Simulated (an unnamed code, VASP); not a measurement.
# Two plane-wave programs on ZnO2

```
Zn O
1.0
     4.85230    0.30270    0.30270
     0.30270    4.85230    0.30270
     0.30270    0.30270    4.85230
Zn O
4 8
Direct
  0.00000 0.50000 0.50000
  0.50000 0.50000 0.00000
  0.50000 0.00000 0.50000
  0.00000 0.00000 0.00000
  0.41241 0.08759 0.91241
  0.08759 0.91241 0.41241
  0.91241 0.41241 0.08759
  0.58759 0.58759 0.58759
  0.41241 0.41241 0.41241
  0.08759 0.58759 0.91241
  0.91241 0.08759 0.58759
  0.58759 0.91241 0.08759
```

Alike in both runs: task single point; functional LDA; k mesh 6 × 6 × 6; occupations gaussian, width 0.05 eV; no spin polarisation.

|  | VASP | unnamed code |
| --- | --- | --- |
| version | VASP 6.6.1 | unnamed code |
| potentials or method | VASP PAW LDA potentials, release 64 (Zn, O) | scalar-relativistic, plane waves, PAW |
| plane-wave cutoff (eV) | 600 | 520 |
| valence electrons in the cell | 96 | 96 |

The unnamed code gave:

```
gap on the k mesh at the Fermi level (eV)                     : none
pressure (GPa)                                                : -1.9
traceless stress, the component that is largest in VASP (GPa) : -11.29
rms of the force components (eV/Å)                            : 0.549
```

Q: What did VASP give for the same quantities?

A: gap on the k mesh at the Fermi level (eV): none; pressure (GPa): -0.5; traceless stress, the component that is largest in VASP (GPa): -11.48; rms of the force components (eV/Å): 0.687.

The unnamed code warns that its potentials were made for another functional, while VASP's fit it. LDA's correlation is that of Perdew and Zunger in VASP and of Perdew and Wang (1992) in the unnamed code. Atom by atom the forces differ by 0.157 eV/Å (rms over components). A gap of «none» marks a metal or a gap that the smearing closes.

Time and hardware:

|  | VASP | unnamed code |
| --- | --- | --- |
| wall time | not given | 11 s |
| run on | 1 core | 4 threads |
| processor | virtual AMD Turin | Arm Neoverse V1 |
| launch command | `mpirun -np 1 vasp_std > vasp.out` | `dft run input.yaml --threads 4 --pin off --max-ram 8192MiB --backend cpu --events-out ev --progress --plain --runs-dir out` |

Each time is that of a single run on a host shared with other jobs, which can slow it. A run may also have computed things that aren't shown. The unnamed code was a development build. These times show the scale of the cost.
